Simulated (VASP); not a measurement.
Input of a VASP 6.6.1 run:

File INCAR:

```
PREC = Accurate ; ENCUT = 500
EDIFF = 1E-6 ; ISMEAR = 0
SIGMA = 0.1 ; LREAL = False
LASPH = True ; NELM = 120
ALGO = Normal ; ISIF = 2
LWAVE = False ; LCHARG = True
GGA = PS ; LELF = True
LVHAR = True ; NBANDS = 24
GGA_COMPAT = False
```

File KPOINTS:

```
Automatic mesh
0
Gamma
  6 6 4
```

POSCAR

```
Ta
1.0
    4.5864489601      0.0000000000      0.0000000000
   -2.2932244801      3.9719813126      0.0000000000
    0.0000000000      0.0000000000      2.9075931305
Ta
3
Direct
    0.3334510443      0.0000000000      0.3333333333
    0.0000000000      0.3334510443      0.6666666667
    0.6665489557      0.6665489557      0.0000000000
```

Potentials or basis: VASP PAW PBE potentials, release 64 (Ta_pv).

Launch:

```bash
$ cat potpaw_PBE.64/Ta_pv/POTCAR > POTCAR
$ mpirun -np 1 vasp_std > vasp.out
```

Estimate the pressure.

0.3 GPa.

Predict the band gap on the k mesh.

zero (an odd number of electrons rules out a gap without spin polarisation).

Forces on the atoms (eV/Å):
```
Ta  -0.007  0.000  0.000
Ta   0.004 -0.006  0.000
Ta   0.004  0.006  0.000
```

Caveat: the k points lie up to 0.54 Å⁻¹ apart, too coarse for converged energies and pressures of a metal; the PAW data sets were made with another functional, which shifts forces and pressure a little; spin-orbit coupling is left out, which moves the levels of the heavy elements.

Time and hardware: the PBEsol single point behind this (3 atoms in its input) took 23 s of wall time on one MPI rank of Intel Xeon 8481C. The host was shared with other jobs, which can slow a run.
